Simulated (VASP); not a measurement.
Crystal: Be.

```xyz
2
Lattice="2.2648 0.0000 0.0000 -1.1324 1.9614 0.0000 0.0000 0.0000 3.5741" Properties=species:S:1:pos:R:3 pbc="T T T"
Be    0.0000    1.3076    2.6806
Be    1.1324    0.6538    0.8935
```

Base run:

```yaml
Program: VASP 6.6.1
Functional: PBE
Potentials_or_basis: VASP PAW PBE potentials, release 64 (Be)
Cutoff: 600 eV
k_mesh: 12 × 12 × 6
Occupations: gaussian, width 0.1 eV
Spin: no spin polarisation
```

Its results: band gap on the k mesh zero (bands 2 and 3 overlap by 1.89 eV); pressure -0.4 GPa.

Question: The run is repeated on the same cell with these changes: k mesh from 12 × 12 × 6 to 11 × 7 × 2; further incar settings from ALGO = Normal; EDIFF = 1e-06; NBANDS = 9 to ALGO = Normal; EDIFF = 1e-06; NBANDS = 9; ISYM = 0. What comes out?

Answer: Band gap on the k mesh zero (bands 2 and 3 overlap by 0.62 eV); pressure 1.7 GPa.

Caveats: some runs use coarse meshes.

Time and hardware: of two timed runs behind this (PBE single point; inputs of 2 atoms), the shorter took 8.9 s of wall time and the longer 10 s, on one MPI rank of AMD EPYC 7R32 (Zen 2). Launch command: `mpirun -np 1 vasp_std > vasp.out`. The hosts were shared with other jobs.
